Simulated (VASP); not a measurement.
Crystal: K.

```
K
1.0
    -2.64093    2.64093    2.64093
     2.64093   -2.64093    2.64093
     2.64093    2.64093   -2.64093
K
1
Direct
  0.00000 0.00000 0.00000
```

| Property | Result |
| --- | --- |
| Program | VASP 6.6.1 |
| Task | relaxation of cell and atoms |
| Functional | PBE |
| Dispersion | D3(BJ) |
| Potentials or basis | VASP PAW PBE potentials, release 64 (K_sv) |
| Cutoff | 500 eV |
| k mesh | 12 × 12 × 12 |
| Occupations | gaussian, width 0.1 eV |
| Spin | no spin polarisation |

At the start: pressure -0.3 GPa; volume 73.68 Å³/atom.

Q: Where does the relaxation end?

A: Over 3 steps the energy falls by 4.3 meV/atom and the volume is 68.69 Å³/atom (-6.8 %); space group Im-3m (No. 229, to 0.1 Å) before and after.

The path:
```tsv
step	energy change (eV)	largest force (eV/Å)	pressure (GPa)	volume (Å³)
1	0.0000	0.0000	-0.26	73.68
2	-0.0018	0.0000	-0.20	72.41
3	-0.0043	0.0000	0.00	68.69
```

Final structure:
```
K
1.0
    -2.57992    2.57992    2.57992
     2.57992   -2.57992    2.57992
     2.57992    2.57992   -2.57992
K
1
Direct
  0.00000 0.00000 0.00000
```

Timing: the PBE+D3(BJ) cell relaxation behind this needed 1.8 min of wall time on one MPI rank of Intel Xeon 8481C. Launch command: `mpirun -np 1 vasp_std > vasp.out`. The host was shared with other jobs, which can slow a run.
